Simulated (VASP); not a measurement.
# Si in VASP: notebook

Si is run at these levels: PBE; tasks: single point.

Everything below comes from runs of VASP 6.6.1. Logs are shortened: lines on timing, memory, paths and dates and some standing lists are left out, and cuts for length are marked.

## Step 1: The cell of the first run

The cell holds a disordered packing, 20 atoms: a = 7.285 Å, b = 7.472 Å, c = 7.157 Å, α = 90.92°, β = 93.86°, γ = 89.77°.

## Step 2: Single point, PBE

File INCAR:

```
PREC = Accurate
ENCUT = 400
EDIFF = 1E-6
ISMEAR = -1
SIGMA = 0.1568
LREAL = Auto
LASPH = True
NELM = 120
ALGO = Normal
ISIF = 2
LWAVE = False
LCHARG = False
GGA = PE
NBANDS = 56
ISYM = -1
GGA_COMPAT = False
```

File KPOINTS:

```
explicit points
1
Reciprocal
  0.25000000   0.25000000   0.25000000 1
```

File POSCAR:

```
Si
1.0
    7.2812860000      0.0138440000     -0.2431290000
    0.0138440000      7.4715990000     -0.0584000000
   -0.2431290000     -0.0584000000      7.1523540000
Si
20
Direct
    0.2328716861      0.2900684378      0.4337658423
    0.2520220947      0.6671929688      0.0998341174
    1.0167310119      0.9081322319      0.0364640392
   -0.1552132333      0.3539787659      0.1805072179
    0.5987799454      0.8978059277      0.3156400865
    0.1111198268      1.0121206518      0.5004793245
    0.2304549080      0.8468770994      0.8157449833
    0.1866204939      0.6826969408      0.5246122263
   -0.1800948752      0.3851431413      0.8133197927
    0.7185467365      0.8712719070      0.7264875073
    0.4572950055      0.5089903522      0.3375787488
    0.8667778470      0.2413080471      0.5207814408
    0.4947944090      1.1271608657      0.8745193631
    0.3648842438      0.3263660150      1.0821652167
    0.8232854119      0.6677281460      0.2914813616
    0.7237457314      0.5296307829      0.5610678685
    0.5780131229      0.7415561469      0.0193352610
    0.5657710609      0.1296225799      0.5517375553
    0.3013155181      0.0318430805      0.2257044571
    1.0707924338      0.2265217163     -0.0232965871
```

Potentials or basis: VASP PAW PBE potentials, release 64 (Si).

Run with:

```console
$ cat potpaw_PBE.64/Si/POTCAR > POTCAR
$ mpirun -np 1 vasp_std > vasp.out
```

OUTCAR:

```text
PREC = Accurate
   ENCUT = 400
   EDIFF = 1E-6
   ISMEAR = -1
   LREAL = Auto
   LASPH = True
   NELM = 120
   ISIF = 2
   GGA = PE
   ISYM = -1

 ion  position               nearest neighbor table
   1  0.233  0.290  0.434-   6 2.33  11 2.46  19 2.49  14 2.77  18 2.79  12 2.81   8 3.02
   2  0.252  0.667  0.100-   7 2.45  11 2.50   3 2.51  17 2.55  14 2.68  19 2.87   8 3.11
   3  0.017  0.908  0.036-   7 2.33  20 2.46   2 2.51  19 2.57  15 3.00  10 3.01
   4  0.845  0.354  0.181-  20 2.45  15 2.47  12 2.58   9 2.64
   5  0.599  0.898  0.316-  15 2.38  17 2.40  18 2.42  19 2.43  10 3.02  11 3.10
   6  0.111  0.012  0.500-   1 2.33  12 2.47  19 2.49   8 2.53   7 2.68
   7  0.230  0.847  0.816-   3 2.33   8 2.40   2 2.45   6 2.68  13 2.86  17 2.95
   8  0.187  0.683  0.525-   7 2.40   6 2.53  11 2.76   1 3.02  15 3.03   2 3.11
   9  0.820  0.385  0.813-  16 2.19  12 2.38  20 2.42   4 2.64  13 3.12
  10  0.719  0.871  0.726-  18 2.53  17 2.60  13 2.75  16 2.80   3 3.01   5 3.02
  11  0.457  0.509  0.338-  14 2.33  16 2.43   1 2.46   2 2.50   8 2.76  15 2.96  17 3.06   5 3.10

  12  0.867  0.241  0.521-  18 2.37   9 2.38  16 2.41   6 2.47   4 2.58   1 2.81
  13  0.495  0.127  0.875-  14 2.33  18 2.40  10 2.75   7 2.86  19 3.06   9 3.12  17 3.12
  14  0.365  0.326  0.082-  11 2.33  13 2.33  20 2.34  19 2.50   2 2.68   1 2.77
  15  0.823  0.668  0.291-  16 2.36   5 2.38   4 2.47  17 2.62  11 2.96   3 3.00   8 3.03
  16  0.724  0.530  0.561-   9 2.19  15 2.36  12 2.41  11 2.43  10 2.80
  17  0.578  0.742  0.019-   5 2.40   2 2.55  10 2.60  15 2.62   7 2.95  11 3.06  13 3.12
  18  0.566  0.130  0.552-  12 2.37  13 2.40   5 2.42  10 2.53   1 2.79  19 3.01
  19  0.301  0.032  0.226-   5 2.43   6 2.49   1 2.49  14 2.50   3 2.57  20 2.79   2 2.87  18 3.01
                            13 3.06
  20  0.071  0.227  0.977-  14 2.34   9 2.42   4 2.45   3 2.46  19 2.79

IMPORTANT INFORMATION: All symmetrisations will be switched off!
NOSYMM: (Re-)initialisation of all symmetry stuff for point group C_1.

----------------------------------------------------------------------------------------

                                     Primitive cell

  volume of cell :     388.6410

  direct lattice vectors                    reciprocal lattice vectors
     7.281286000  0.013844000 -0.243129000     0.137494796 -0.000218244  0.004672060
     0.013844000  7.471599000 -0.058400000    -0.000218244  0.133849048  0.001085478
    -0.243129000 -0.058400000  7.152354000     0.004672060  0.001085478  0.139981789

  length of vectors
     7.285357176  7.471840057  7.156723413     0.137574324  0.133853627  0.140063941

  position of ions in fractional coordinates (direct lattice)
     0.232871686  0.290068438  0.433765842
     0.252022095  0.667192969  0.099834117
     0.016731012  0.908132232  0.036464039
     0.844786767  0.353978766  0.180507218
     0.598779945  0.897805928  0.315640086
     0.111119827  0.012120652  0.500479324
     0.230454908  0.846877099  0.815744983
     0.186620494  0.682696941  0.524612226
     0.819905125  0.385143141  0.813319793
     0.718546737  0.871271907  0.726487507
     0.457295006  0.508990352  0.337578749
     0.866777847  0.241308047  0.520781441
     0.494794409  0.127160866  0.874519363
     0.364884244  0.326366015  0.082165217
     0.823285412  0.667728146  0.291481362
     0.723745731  0.529630783  0.561067868
     0.578013123  0.741556147  0.019335261
     0.565771061  0.129622580  0.551737555
     0.301315518  0.031843081  0.225704457
     0.070792434  0.226521716  0.976703413

  ion indices of the primitive-cell ions
   primitive index   ion index
                 1           1
                 2           2
                 3           3
                 4           4
                 5           5
                 6           6
                 7           7
                 8           8
                 9           9
                10          10
                11          11
                12          12
                13          13
                14          14
                15          15
                16          16
                17          17
                18          18
                19          19
                20          20

----------------------------------------------------------------------------------------

 KPOINTS: explicit points

Read explicit list of k-points.

 Found      1 k-points:

 Following reciprocal coordinates:
            Coordinates               Weight
  0.250000  0.250000  0.250000      1.000000
   k-points           NKPTS =      1   k-points in BZ     NKDIM =      1   number of bands    NBANDS=     56
   number of dos      NEDOS =    301   number of ions     NIONS =     20
   total plane-waves  NPLWV = 115200
   dimension x,y,z NGX =    48 NGY =   50 NGZ =   48
   dimension x,y,z NGXF=    96 NGYF=  100 NGZF=   96
   ions per type =              20
   NGX,Y,Z   is equivalent  to a cutoff of  10.95, 11.12, 11.15 a.u.
   NGXF,Y,Z  is equivalent  to a cutoff of  21.91, 22.25, 22.30 a.u.
 SYSTEM =  unknown system
   PREC   = accura    normal or accurate (medium, high low for compatibility)
   ISTART =      0    job   : 0-new  1-cont  2-samecut
   ICHARG =      2    charge: 1-file 2-atom 10-const
   ISPIN  =      1    spin polarized calculation?
   LNONCOLLINEAR =      F non collinear calculations
   LSORBIT =      F    spin-orbit coupling
   LASPH  =      T    aspherical Exc in radial PAW
   ENCUT  =  400.0 eV  29.40 Ry    5.42 a.u.  11.88 12.18 11.67*2*pi/ulx,y,z
   NELM   =    120;   NELMIN=  2; NELMDL= -5     # of ELM steps
   EDIFF  = 0.1E-05   stopping-criterion for ELM
   LREAL  =      T    real-space projection
   EDIFFG = 0.1E-04   stopping-criterion for IOM
   NSW    =      0    number of steps for IOM
   IBRION =     -1    ionic relax: 0-MD 1-quasi-New 2-CG
   NFREE  =      0    steps in history (QN), initial steepest desc. (CG)
   ISIF   =      2    stress and relaxation
   ISYM   =     -1    0-nonsym 1-usesym 2-fastsym
   POTIM  = 0.5000    time-step for ionic-motion
   TEBEG  =    0.0;   TEEND  =   0.0 temperature during run
   PSTRESS=    0.0 pullay stress
   NELECT =      80.0000    total number of electrons
   NUPDOWN=      -1.0000    fix difference up-down
   EMIN   =  10.00;   EMAX   =-10.00  energy-range for DOS
   EFERMI =   0.00;   METHOD = LEGACY
   ISMEAR =    -1;   SIGMA  =   0.16  broadening in eV -4-tet -1-fermi 0-gaus
   EFERMI_NEDOS =   21; number of points for ismear=-14 and -15
   IALGO  =     38    algorithm
   IMIX   =      4    mixing-type and parameters
     AMIX     =   0.40;   BMIX     =  1.00
     AMIX_MAG =   1.60;   BMIX_MAG =  1.00
  volume/ion in A,a.u.               =      19.43       131.13
  Fermi-wavevector in a.u.,A,eV,Ry     =   0.966619  1.826645 12.712633  0.934352
  Thomas-Fermi vector in A             =   2.096436
   LORBIT       =      0    0 simple, 1 ext, 2 COOP (PROOUT), +10 PAW based schemes
   GGA     = PE    functional components
   LHFCALC =     F    Hartree Fock is set to
   AEXX    =    0.0000 exact exchange contribution
   IVDW    =     0    specifies the selected vdW correction
   LEPSILON=     F    determine dielectric tensor
   LRPA    =     F    only Hartree local field effects (RPA)
 non-spin polarized calculation
  energy-cutoff  :      400.00
  volume of cell :      388.64
 maximum number of plane-waves:      7064
 NGX is ok and might be reduce to    48

 number of electron      79.9999997 magnetization

 Free energy of the ion-electron system (eV)
  ---------------------------------------------------
  ext. energy  EPLUGINS =         0.00000000
  ---------------------------------------------------
  free energy    TOTEN  =       -94.67640576 eV

  energy without entropy =      -93.79250479  energy(sigma->0) =      -94.23445528

 E-fermi :   6.3776     XC(G=0):  -9.7117

 val. band max:        6.3170664154   @ k =   0.2500   0.2500   0.2500
 cond. band min:       6.4412146745   @ k =   0.2500   0.2500   0.2500
 fundamental gap:      0.1241482591
 Fermi energy:         6.3776297126

 k-point     1 :       0.2500    0.2500    0.2500
  band No.  band energies     occupation
      1      -6.1555      2.00000
      2      -5.2827      2.00000
      3      -4.8902      2.00000
      4      -4.4125      2.00000
      5      -3.8642      2.00000
      6      -3.2740      2.00000
      7      -3.0204      2.00000
      8      -2.5398      2.00000
      9      -2.2549      2.00000
     10      -1.6942      2.00000
     11      -1.4029      2.00000
     12      -0.8395      2.00000
     13      -0.5688      2.00000
     14      -0.3132      2.00000
     15       0.0128      2.00000
     16       0.1724      2.00000
     17       0.5750      2.00000
     18       0.7625      2.00000
     19       1.1758      2.00000
     20       1.4787      2.00000
     21       2.1959      2.00000
     22       2.4495      2.00000
     23       2.8302      2.00000
     24       3.0304      2.00000
     25       3.2291      2.00000
     26       3.2701      2.00000
     27       3.4139      2.00000
     28       3.5661      2.00000
     29       3.8882      2.00000
     30       3.9348      2.00000
     31       4.1770      2.00000
     32       4.3895      1.99999
     33       4.6052      1.99998
     34       4.7383      1.99994
     35       5.1956      1.99894
     36       5.2718      1.99827
     37       5.5295      1.99109
     38       5.9687      1.86274
     39       6.1289      1.66013
     40       6.3171      1.19076
     41       6.4412      0.79998
     42       6.5923      0.40546
     43       6.8880      0.07432
     44       7.1818      0.01178
     45       7.3317      0.00454
     46       7.5026      0.00153
     47       7.7564      0.00030
     48       7.8551      0.00016
     49       8.0326      0.00005
     50       8.1802      0.00002
     51       8.4433      0.00000
     52       8.6729      0.00000
 [bands above 52 left out]

------------------------ aborting loop because EDIFF is reached ----------------------------------------

  FORCE on cell =-STRESS in cart. coord.  units (eV):
  Direction    XX          YY          ZZ          XY          YZ          ZX
  --------------------------------------------------------------------------------------
  -------------------------------------------------------------------------------------
  Total       -2.8217824     -3.7901986      1.0540722      2.3105288      4.6188477      9.4029810
  in kB      -11.6328338    -15.6251421      4.3454259      9.5251845     19.0412585     38.7639088
  external PRESSURE =      -7.6375166 kB  Pullay stress =       0.0000000 kB

 VOLUME and BASIS-vectors are now :
 -----------------------------------------------------------------------------
  energy-cutoff  :      400.00
  volume of cell :      388.64
      direct lattice vectors                 reciprocal lattice vectors
     7.281286000  0.013844000 -0.243129000     0.137494796 -0.000218244  0.004672060
     0.013844000  7.471599000 -0.058400000    -0.000218244  0.133849048  0.001085478
    -0.243129000 -0.058400000  7.152354000     0.004672060  0.001085478  0.139981789

 POSITION                                       TOTAL-FORCE (eV/Angst)
 -----------------------------------------------------------------------------------
      1.59416      2.14517      3.02889         0.477355      0.881415      0.395528
      1.82001      4.98266      0.61381         0.177288     -0.404457     -0.069190
      0.12553      6.78330      0.20370        -1.405082      0.302508      0.407799
      6.11215      2.64594      1.06499        -0.194505     -0.200342      0.092741
      4.29558      6.69790      2.05956         0.045343      0.545090      0.096539
      0.68758      0.06287      3.55188        -0.461393     -0.932556      0.362656
      1.49140      6.28308      5.72901         1.003922      0.599699     -0.881693
      1.24074      5.07278      3.66697        -0.341277     -0.273406     -0.375889
      5.77755      2.84149      5.59532         0.278064     -0.860252      2.236167
      5.06738      6.47731      4.97051         0.023511     -0.543182      0.708998
      3.25467      3.78959      2.27358         0.300800      0.661071      1.093791
      6.18798      1.78454      3.49998         0.537308     -0.692386     -1.234878
      3.39188      0.90587      6.12715         0.599648     -1.222631     -0.429355
      2.64137      2.43873      0.47990        -0.011920     -0.054178     -0.308470
      5.93295      4.98337      1.84562         0.616490      0.369622     -0.622896
      5.14072      3.93444      3.80606        -0.507755      2.121309     -0.578343
      4.21424      5.54748     -0.04555         0.199331      0.618581     -0.696302
      3.98719      0.94410      3.80110        -0.397215     -0.206538     -0.168392
      2.13953      0.22891      1.53920        -0.062231     -0.681120      0.028037
      0.28113      1.63642      6.95529        -0.877681     -0.028249     -0.056847
 -----------------------------------------------------------------------------------
    total drift:                               -0.001060      0.000214     -0.003665

  FREE ENERGIE OF THE ION-ELECTRON SYSTEM (eV)
  ---------------------------------------------------
  free  energy   TOTEN  =       -94.6764057584 eV

  energy  without entropy=      -93.7925047923  energy(sigma->0) =      -94.23445528
```

Wall time 59 s (1 thread of Intel Xeon 8259CL, shared host); peak memory 0.27 GiB.

What came out:

| Property | Result |
| --- | --- |
| Free energy | -94.6764 eV |
| Pressure | -0.8 GPa |
| Largest force | 2.412 eV/Å |

Forces on the atoms (eV/Å):
```
Si   0.477  0.881  0.396
Si   0.177 -0.404 -0.069
Si  -1.405  0.303  0.408
Si  -0.195 -0.200  0.093
Si   0.045  0.545  0.097
Si  -0.461 -0.933  0.363
Si   1.004  0.600 -0.882
Si  -0.341 -0.273 -0.376
Si   0.278 -0.860  2.236
Si   0.024 -0.543  0.709
Si   0.301  0.661  1.094
Si   0.537 -0.692 -1.235
Si   0.600 -1.223 -0.429
Si  -0.012 -0.054 -0.308
Si   0.616  0.370 -0.623
Si  -0.508  2.121 -0.578
Si   0.199  0.619 -0.696
Si  -0.397 -0.207 -0.168
Si  -0.062 -0.681  0.028
Si  -0.878 -0.028 -0.057
```

Caveat: the atoms stand as in a frame of molecular dynamics.

## Step 3: Single point, PBE

File INCAR:

```
SYSTEM = Si
ALGO = Normal
EDIFF = 1E-6
ENCUT = 400
GGA = PE
GGA_COMPAT = .FALSE.
ISIF = 2
ISMEAR = -1
ISYM = -1
LASPH = .TRUE.
LCHARG = .FALSE.
LREAL = Auto
LWAVE = .FALSE.
NBANDS = 56
NELM = 120
PREC = Accurate
SIGMA = 0.1568
```

KPOINTS is that of step 2.

File POSCAR:

```
Si
1.0
    7.2812860000      0.0138440000     -0.2431290000
    0.0138440000      7.4715990000     -0.0584000000
   -0.2431290000     -0.0584000000      7.1523540000
Si
20
Direct
    0.2079518622      0.1806824225      0.4349228215
    0.4463868504      0.7152369943     -0.1212193316
    0.8926396216      0.9442010727      0.1704194061
   -0.2353087863      0.2584732390      0.1689174567
    0.5153273720      0.8840409147      0.1487055895
   -0.0191183712      0.9272735235      0.5084290491
    0.2728257229      1.0035070307      0.7456357244
   -0.0135998374      0.6345750103      0.6752865792
   -0.2499656628      0.2780373109      0.8036090604
    0.6758930656      1.0732394330      0.6056975631
    0.4996610753      0.6267509553      0.2996595741
    0.8972011047      0.3422137939      0.5078269187
    0.4672507414      1.1750558671      1.0024462531
    0.1847807334      0.3877008552      1.1749388082
    0.8425168885      0.5715429883      0.1740551990
    0.6565869150      0.6090108957      0.6020888446
    0.8162300148      0.7253465028     -0.1108716902
    0.5224210077      0.3216736734      0.4732550206
    0.2288458283     -0.0089126360      0.1413099183
    1.0362928726      0.1945884525     -0.0406793602
```

Potentials or basis: VASP PAW PBE potentials, release 64 (Si).

Run with:

```console
$ cat potpaw_PBE.64/Si/POTCAR > POTCAR
$ mpirun -np 1 vasp_std > vasp.out
```

It took 57 s on 1 thread of Intel Xeon 8259CL, shared host; peak memory 0.27 GiB.

Results (log left out):

* Free energy: -95.1570 eV
* Pressure: 0.5 GPa
* Largest force: 3.537 eV/Å

Forces on the atoms (eV/Å):
```
Si  -0.047 -0.358  0.760
Si  -0.238 -0.359 -1.243
Si  -0.649 -0.763  0.128
Si  -0.524 -0.052  0.448
Si   1.523  1.014  0.126
Si  -0.333 -0.055  0.087
Si   0.374  0.135  0.067
Si   2.133 -0.264 -2.238
Si  -0.001  2.316  1.839
Si  -0.373 -2.692 -2.069
Si   0.847 -1.604  0.415
Si   0.651 -0.108 -0.166
Si  -0.284  1.098 -0.526
Si   0.895  0.815 -0.327
Si  -0.304  0.009  0.529
Si  -1.013  0.038 -0.111
Si  -1.537  0.920  3.050
Si  -0.215 -0.195 -0.487
Si  -1.370  0.297  0.651
Si   0.465 -0.194 -0.933
```

Stress tensor (GPa, compression positive):
```
-1.00  1.38  2.35
 1.38  0.54  0.89
 2.35  0.89  2.01
```

Levels at points of the mesh, in eV from the Fermi level:
```
           k point  band 37  band 38  band 39  band 40  band 41  band 42  band 43  band 44
(0.25, 0.25, 0.25)    -0.77    -0.48    -0.30    -0.14     0.12     0.31     0.59     0.67
```

Caveat: the atoms stand as in a frame of molecular dynamics.

[end of part 1 of 2]
